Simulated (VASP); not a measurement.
Input of a VASP 6.6.1 run:

INCAR

```
  ALGO = Normal
  EDIFF = 1E-6
  ENCUT = 520
  GGA = PE
  ISIF = 2
  ISMEAR = 0
  LASPH = True
  LCHARG = False
  LREAL = False
  LWAVE = False
  NBANDS = 26
  NELM = 100
  PREC = Accurate
  SIGMA = 0.1
```

Contents of KPOINTS:

```
k-points
0
Gamma
  12 12 4
```

The input POSCAR:

```
Al4VN2
1.0
    2.4904231520     -1.4378566690      0.0077385150
    2.4904231520      1.4378566690      0.0077385150
   -1.7019311136      0.0000000000     11.6650905250
Al V N
4 1 2
Direct
    0.9024301757      0.9024301757      0.7066272487
    0.0975698243      0.0975698243      0.2933727513
    0.6342344189      0.6342344189      0.9024014334
    0.3657655811      0.3657655811      0.0975985666
    0.5000000000      0.5000000000      0.5000000000
    0.7949311071      0.7949311071      0.3851629525
    0.2050688929      0.2050688929      0.6148370475
```

Potentials or basis: VASP PAW PBE potentials, release 64 (Al, V_sv, N).

Command:

```bash
$ cat potpaw_PBE.64/Al/POTCAR potpaw_PBE.64/V_sv/POTCAR potpaw_PBE.64/N/POTCAR > POTCAR
$ mpirun -np 1 vasp_std > vasp.out
```

Question: What does it give for the pressure?

Answer: 0.0 GPa.

Question: Estimate the largest force.

Answer: 0.040 eV/Å.

Forces on the atoms (eV/Å):
```
Al   0.000  0.000 -0.013
Al   0.000  0.000  0.013
Al   0.000  0.000  0.001
Al   0.000  0.000 -0.001
V    0.000  0.000  0.000
N    0.001  0.000 -0.040
N   -0.001  0.000  0.040
```

Caveat: the run has no spin polarisation.

The PBE single point behind this (7 atoms in its input) needed 10 min of wall time on one MPI rank of Intel Xeon 8259CL. The host was shared with other jobs.
